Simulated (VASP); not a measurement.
## ZrCl5: single point with PBE

Crystal: ZrCl5.

```
Zr Cl
1.0
     4.91382    0.00000    0.00000
    -2.45691    4.25549    0.00000
     0.00000    0.00000    6.22352
Zr Cl
1 5
Direct
  0.00000 0.00000 0.50000
  0.33333 0.66667 0.00000
  0.66667 0.33333 0.00000
  0.33333 0.66667 0.50000
  0.66667 0.33333 0.50000
  0.00000 0.00000 0.00000
```

The cell was generated, and may not be a known phase.

```
Program                : VASP 6.6.1
Task                   : single point
Functional             : PBE
Potentials or basis    : VASP PAW PBE potentials, release 64 (Zr_sv, Cl)
Cutoff                 : 520 eV
k mesh                 : 6 × 6 × 4
Occupations            : gaussian, width 0.1 eV
Spin                   : collinear spin
Starting moments       : [1.0, 0.0, 0.0, 0.0, 0.0, 0.0] μB
Dipole correction      : no
Further INCAR settings : ALGO = Normal; EDIFF = 1e-06; NBANDS = 36
```

* Pressure: -0.1 GPa
* Net moment: 0.02 μB per cell
* Valence electrons inside the program's atomic spheres: Zr 9.37; Cl 5.00, 5.10, 4.99 (each value once)

Stress tensor (GPa, compression positive):
```
-0.03  0.00  0.00
 0.00 -0.03  0.00
 0.00  0.00 -0.20
```

Levels at points of the mesh, in eV from the Fermi level:
Spin up:
| k point | band 20 | band 21 | band 22 | band 23 | band 24 | band 25 | band 26 | band 27 |
| --- | --- | --- | --- | --- | --- | --- | --- | --- |
| (0.00, 0.00, 0.00) | -3.32 | -1.41 | -0.47 | -0.08 | -0.08 | 0.22 | 0.96 | 0.96 |
| (0.50, 0.00, 0.00) | -1.37 | -0.90 | -0.87 | -0.50 | -0.44 | -0.26 | 0.15 | 0.39 |
| (0.00, 0.00, 0.50) | -2.95 | -2.31 | -1.37 | 0.15 | 0.15 | 0.97 | 0.97 | 1.27 |
| (0.50, 0.00, 0.50) | -2.59 | -1.90 | -0.96 | -0.53 | -0.47 | 0.06 | 0.16 | 0.84 |
Spin down:
| k point | band 21 | band 22 | band 23 | band 24 | band 25 | band 26 |
| --- | --- | --- | --- | --- | --- | --- |
| (0.00, 0.00, 0.00) | -1.41 | -0.47 | -0.08 | -0.08 | 0.22 | 0.97 |
| (0.50, 0.00, 0.00) | -0.89 | -0.87 | -0.49 | -0.43 | -0.26 | 0.15 |
| (0.00, 0.00, 0.50) | -2.31 | -1.36 | 0.15 | 0.15 | 0.98 | 0.98 |
| (0.50, 0.00, 0.50) | -1.89 | -0.95 | -0.51 | -0.45 | 0.06 | 0.16 |

It took 3 min on 1 thread of Intel Xeon 8481C (shared host), peak memory 0.4 GiB.
